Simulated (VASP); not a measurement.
# FeNiPt2 (P4/mmm) in VASP: single point with LDA

Aim: the single point of FeNiPt2 with LDA.

Program: VASP 6.6.1. These are calculated values, not measurements. Logs are shortened: lines on timing, memory, paths and dates and some standing lists are left out, and cuts for length are marked.

### 1 The cell of the first run

Symmetry: P4/mmm, No. 123, tetragonal system. Conventional cell: a = 3.858 Å, b = 3.858 Å, c = 3.640 Å, α = 90.00°, β = 90.00°, γ = 90.00°. Within 3.7 Å of Fe (site symmetry 4/mmm) lie 8 Pt at 2.65 Å and 4 Ni at 2.73 Å and 2 Fe at 3.64 Å. Within 3.7 Å of Ni (site symmetry 4/mmm) lie 8 Pt at 2.65 Å and 4 Fe at 2.73 Å and 2 Ni at 3.64 Å. Pt (site symmetry mmm) has 4 Fe at 2.65 Å and 4 Ni at 2.65 Å and 6 Pt at 2.73 to 3.64 Å within 3.7 Å.

### 2 Single point, LDA, collinear spin, ferromagnetic start

Input file INCAR:

```
ALGO     = Normal         # electronic algorithm
EDIFF    = 1E-6           # SCF threshold, eV
ENCUT    = 600            # plane-wave cutoff, eV
GGA      = CA             # functional
GGA_COMPAT= False        
ISIF     = 2              # what is computed and relaxed
ISMEAR   = -1             # smearing method
ISPIN    = 2              # spin polarisation
LASPH    = True           # aspherical terms in the spheres
LCHARG   = False          # write CHGCAR
LMAXMIX  = 4              # l up to which the mixer works
LORBIT   = 11             # projections on sites
LREAL    = False          # projectors in reciprocal space
LWAVE    = False          # write WAVECAR
MAGMOM   = 3 1.5 0.6 0.6  # initial moments
NBANDS   = 31             # bands
NELM     = 200            # most SCF steps
PREC     = Accurate       # precision mode
SIGMA    = 0.03           # smearing width, eV
```

Input file KPOINTS:

```
k-points
0
Gamma
  7 7 7
```

Input file POSCAR:

```
FeNiPt2
1.0
    3.8579134000      0.0000000000      0.0000000000
    0.0000000000      3.8579134000      0.0000000000
    0.0000000000      0.0000000000      3.6396271400
Fe Ni Pt
1 1 2
Direct
    0.0000000000      0.0000000000      0.0000000000
    0.5000000000      0.5000000000      0.0000000000
    0.5000000000      0.0000000000      0.5000000000
    0.0000000000      0.5000000000      0.5000000000
```

Potentials or basis: VASP PAW LDA potentials, release 64 (Fe, Ni, Pt).

Run with:

```console
cat potpaw_LDA.64/Fe/POTCAR potpaw_LDA.64/Ni/POTCAR potpaw_LDA.64/Pt/POTCAR > POTCAR
mpirun -np 1 vasp_std > vasp.out
```

OUTCAR:

```text
EDIFF = 1E-6
   ENCUT = 600
   GGA = CA
   ISIF = 2
   ISMEAR = -1
   ISPIN = 2
   LASPH = True
   LORBIT = 11
   LREAL = False
   NELM = 200
   PREC = Accurate

 ion  position               nearest neighbor table
   1  0.000  0.000  0.000-   3 2.65   4 2.65   3 2.65   4 2.65   4 2.65   4 2.65   3 2.65   3 2.65
                             2 2.73   2 2.73   2 2.73   2 2.73
   2  0.500  0.500  0.000-   3 2.65   4 2.65   3 2.65   4 2.65   3 2.65   3 2.65   4 2.65   4 2.65
                             1 2.73   1 2.73   1 2.73   1 2.73
   3  0.500  0.000  0.500-   1 2.65   2 2.65   1 2.65   2 2.65   2 2.65   2 2.65   1 2.65   1 2.65
                             4 2.73   4 2.73   4 2.73   4 2.73
   4  0.000  0.500  0.500-   1 2.65   2 2.65   1 2.65   2 2.65   1 2.65   1 2.65   2 2.65   2 2.65
                             3 2.73   3 2.73   3 2.73   3 2.73

  LATTYP: Found a simple tetragonal cell.
 ALAT       =     3.8579134000
 C/A-ratio  =     0.9434185692

  Lattice vectors:

 A1 = (   3.8579134000,   0.0000000000,   0.0000000000)
 A2 = (   0.0000000000,   3.8579134000,   0.0000000000)
 A3 = (   0.0000000000,   0.0000000000,   3.6396271400)

Analysis of symmetry for initial positions (statically):
=====================================================================
 Subroutine PRICEL returns:
 Original cell was already a primitive cell.

 Routine SETGRP: Setting up the symmetry group for a
 simple tetragonal supercell.

 Subroutine GETGRP returns: Found 16 space group operations
 (whereof 16 operations were pure point group operations)
 out of a pool of 16 trial point group operations.

The static configuration has the point symmetry D_4h.

Analysis of symmetry for dynamics (positions and initial velocities):
=====================================================================
 Subroutine PRICEL returns:
 Original cell was already a primitive cell.

 Routine SETGRP: Setting up the symmetry group for a
 simple tetragonal supercell.

 Subroutine GETGRP returns: Found 16 space group operations
 (whereof 16 operations were pure point group operations)
 out of a pool of 16 trial point group operations.

The dynamic configuration has the point symmetry D_4h.

Analysis of structural, dynamic, and magnetic symmetry:
=====================================================================
 Subroutine PRICEL returns:
 Original cell was already a primitive cell.

 Routine SETGRP: Setting up the symmetry group for a
 simple tetragonal supercell.

 Subroutine GETGRP returns: Found 16 space group operations
 (whereof 16 operations were pure point group operations)
 out of a pool of 16 trial point group operations.

The overall configuration has the point symmetry D_4h.

 Subroutine INISYM returns: Found 16 space group operations
 (whereof 16 operations are pure point group operations),
 and found     1 'primitive' translations

----------------------------------------------------------------------------------------

                                     Primitive cell

  volume of cell :      54.1704

  direct lattice vectors                    reciprocal lattice vectors
     3.857913400  0.000000000  0.000000000     0.259207477  0.000000000  0.000000000
     0.000000000  3.857913400  0.000000000     0.000000000  0.259207477  0.000000000
     0.000000000  0.000000000  3.639627140     0.000000000  0.000000000  0.274753419

  length of vectors
     3.857913400  3.857913400  3.639627140     0.259207477  0.259207477  0.274753419

  position of ions in fractional coordinates (direct lattice)
     0.000000000  0.000000000  0.000000000
     0.500000000  0.500000000  0.000000000
     0.500000000  0.000000000  0.500000000
     0.000000000  0.500000000  0.500000000

  ion indices of the primitive-cell ions
   primitive index   ion index
                 1           1
                 2           2
                 3           3
                 4           4

----------------------------------------------------------------------------------------

 KPOINTS: k-points

Automatic generation of k-mesh.
 Grid dimensions read from file:
 generate k-points for:    7    7    7

 Generating k-lattice:

  Cartesian coordinates                     Fractional coordinates (reciprocal lattice)
     0.037029640  0.000000000  0.000000000     0.142857143  0.000000000  0.000000000
     0.000000000  0.037029640  0.000000000     0.000000000  0.142857143  0.000000000
     0.000000000  0.000000000  0.039250488     0.000000000  0.000000000  0.142857143

  Length of vectors
     0.037029640  0.037029640  0.039250488

  Shift w.r.t. Gamma in fractional coordinates (k-lattice)
     0.000000000  0.000000000  0.000000000

 Subroutine IBZKPT returns following result:
 ===========================================

 Found     40 irreducible k-points:

 Following reciprocal coordinates:
            Coordinates               Weight
  0.000000  0.000000  0.000000      1.000000
  0.142857  0.000000  0.000000      4.000000
  0.285714  0.000000  0.000000      4.000000
  0.428571  0.000000  0.000000      4.000000
  0.142857  0.142857  0.000000      4.000000
  0.285714  0.142857  0.000000      8.000000
[... 16 lines left out ...]
  0.285714  0.000000  0.285714      8.000000
  0.428571  0.000000  0.285714      8.000000
 [... further k-points ...]
   k-points           NKPTS =     40   k-points in BZ     NKDIM =     40   number of bands    NBANDS=     31
   number of dos      NEDOS =    301   number of ions     NIONS =      4
   total plane-waves  NPLWV =  30720
   dimension x,y,z NGX =    32 NGY =   32 NGZ =   30
   dimension x,y,z NGXF=    64 NGYF=   64 NGZF=   60
   ions per type =               1   1   2
   NGX,Y,Z   is equivalent  to a cutoff of  13.79, 13.79, 13.70 a.u.
   NGXF,Y,Z  is equivalent  to a cutoff of  27.58, 27.58, 27.41 a.u.
 SYSTEM =  unknown system
   PREC   = accura    normal or accurate (medium, high low for compatibility)
   ISTART =      0    job   : 0-new  1-cont  2-samecut
   ICHARG =      2    charge: 1-file 2-atom 10-const
   ISPIN  =      2    spin polarized calculation?
   LNONCOLLINEAR =      F non collinear calculations
   LSORBIT =      F    spin-orbit coupling
   LASPH  =      T    aspherical Exc in radial PAW
   ENCUT  =  600.0 eV  44.10 Ry    6.64 a.u.   7.71  7.71  7.27*2*pi/ulx,y,z
   NELM   =    200;   NELMIN=  2; NELMDL= -5     # of ELM steps
   EDIFF  = 0.1E-05   stopping-criterion for ELM
   LREAL  =      F    real-space projection
   EDIFFG = 0.1E-04   stopping-criterion for IOM
   NSW    =      0    number of steps for IOM
   IBRION =     -1    ionic relax: 0-MD 1-quasi-New 2-CG
   NFREE  =      0    steps in history (QN), initial steepest desc. (CG)
   ISIF   =      2    stress and relaxation
   ISYM   =      2    0-nonsym 1-usesym 2-fastsym
   POTIM  = 0.5000    time-step for ionic-motion
   TEBEG  =    0.0;   TEEND  =   0.0 temperature during run
   PSTRESS=    0.0 pullay stress
   NELECT =      38.0000    total number of electrons
   NUPDOWN=      -1.0000    fix difference up-down
   EMIN   =  10.00;   EMAX   =-10.00  energy-range for DOS
   EFERMI =   0.00;   METHOD = LEGACY
   ISMEAR =    -1;   SIGMA  =   0.03  broadening in eV -4-tet -1-fermi 0-gaus
   EFERMI_NEDOS =   21; number of points for ismear=-14 and -15
   IALGO  =     38    algorithm
   IMIX   =      4    mixing-type and parameters
     AMIX     =   0.40;   BMIX     =  1.00
     AMIX_MAG =   1.60;   BMIX_MAG =  1.00
  volume/ion in A,a.u.               =      13.54        91.39
  Fermi-wavevector in a.u.,A,eV,Ry     =   1.454617  2.748828 28.788724  2.115911
  Thomas-Fermi vector in A             =   2.571747
   LORBIT       =     11    0 simple, 1 ext, 2 COOP (PROOUT), +10 PAW based schemes
   GGA     = CA    functional components
   LHFCALC =     F    Hartree Fock is set to
   AEXX    =    0.0000 exact exchange contribution
   IVDW    =     0    specifies the selected vdW correction
   LEPSILON=     F    determine dielectric tensor
   LRPA    =     F    only Hartree local field effects (RPA)
 spin polarized calculation
  energy-cutoff  :      600.00
  volume of cell :       54.17
 maximum number of plane-waves:      1823
 NGX is ok and might be reduce to    32

 number of electron      38.0000004 magnetization       4.5145226

 Free energy of the ion-electron system (eV)
  ---------------------------------------------------
  ext. energy  EPLUGINS =         0.00000000
  ---------------------------------------------------
  free energy    TOTEN  =       -31.24318010 eV

  energy without entropy =      -31.22813278  energy(sigma->0) =      -31.23565644

 E-fermi :   9.3148     XC(G=0): -13.4056

 val. band max:        9.3043043789   @ k =   0.1429   0.0000   0.1429
 cond. band min:       9.3176449371   @ k =   0.0000   0.0000   0.1429
 fundamental gap:      0.0133405583
 Fermi energy:         9.3148317881

 spin component 1

 k-point     1 :       0.0000    0.0000    0.0000
  band No.  band energies     occupation
      1      -0.4137      1.00000
      2       2.3692      1.00000
      3       3.1058      1.00000
      4       3.1143      1.00000
      5       3.6627      1.00000
      6       3.6720      1.00000
[... 805 lines left out ...]
     30      23.1675      0.00000
     31      23.3942      0.00000

 [... further k-points ...]

 spin component 2

 k-point     1 :       0.0000    0.0000    0.0000
  band No.  band energies     occupation
      1      -0.2470      1.00000
      2       2.7143      1.00000
      3       3.4285      1.00000
      4       3.4663      1.00000
      5       4.2600      1.00000
      6       4.2600      1.00000
[... 805 lines left out ...]
     30      23.4937      0.00000
     31      23.7298      0.00000

 [... further k-points ...]

------------------------ aborting loop because EDIFF is reached ----------------------------------------

  FORCE on cell =-STRESS in cart. coord.  units (eV):
  Direction    XX          YY          ZZ          XY          YZ          ZX
  --------------------------------------------------------------------------------------
  -------------------------------------------------------------------------------------
  Total       -4.3231094     -4.3231094     -3.7851454      0.0000000      0.0000000      0.0000000
  in kB     -127.8630217   -127.8630217   -111.9518593      0.0000000      0.0000000      0.0000000
  external PRESSURE =    -122.5593009 kB  Pullay stress =       0.0000000 kB

 VOLUME and BASIS-vectors are now :
 -----------------------------------------------------------------------------
  energy-cutoff  :      600.00
  volume of cell :       54.17
      direct lattice vectors                 reciprocal lattice vectors
     3.857913400  0.000000000  0.000000000     0.259207477  0.000000000  0.000000000
     0.000000000  3.857913400  0.000000000     0.000000000  0.259207477  0.000000000
     0.000000000  0.000000000  3.639627140     0.000000000  0.000000000  0.274753419

 POSITION                                       TOTAL-FORCE (eV/Angst)
 -----------------------------------------------------------------------------------
      0.00000      0.00000      0.00000         0.000000      0.000000      0.000000
      1.92896      1.92896      0.00000         0.000000      0.000000      0.000000
      1.92896      0.00000      1.81981         0.000000      0.000000      0.000000
      0.00000      1.92896      1.81981         0.000000      0.000000      0.000000
 -----------------------------------------------------------------------------------
    total drift:                                0.000000     -0.000000     -0.000000

  FREE ENERGIE OF THE ION-ELECTRON SYSTEM (eV)
  ---------------------------------------------------
  free  energy   TOTEN  =       -31.2431801026 eV

  energy  without entropy=      -31.2281327798  energy(sigma->0) =      -31.23565644

 total charge

# of ion       s       p       d       tot
------------------------------------------
    1        0.419   0.457   6.107   6.983
    2        0.438   0.457   8.332   9.227
    3        0.704   0.637   8.056   9.397
    4        0.704   0.637   8.056   9.397
--------------------------------------------------
tot          2.265   2.187  30.551  35.004

 magnetization (x)

# of ion       s       p       d       tot
------------------------------------------
    1        0.011   0.015   2.988   3.013
    2       -0.007  -0.023   0.746   0.717
    3       -0.010  -0.033   0.407   0.365
    4       -0.010  -0.033   0.407   0.365
--------------------------------------------------
tot         -0.016  -0.072   4.549   4.460
```

Run time: 3 min. Hardware: 1 thread of Intel Xeon (Emerald Rapids), shared host; peak memory 0.26 GiB.

What came out:

* Free energy: -31.2432 eV
* Pressure: -12.3 GPa
* Net moment: 4.51 μB per cell
* Site moments: Fe +3.01; Ni +0.72; Pt +0.36 μB
* Valence electrons inside the program's atomic spheres: Fe 6.98; Ni 9.23; Pt 9.40

Caveat: the cell stands under tension; spin-orbit coupling is left out, which moves the levels of the heavy elements.
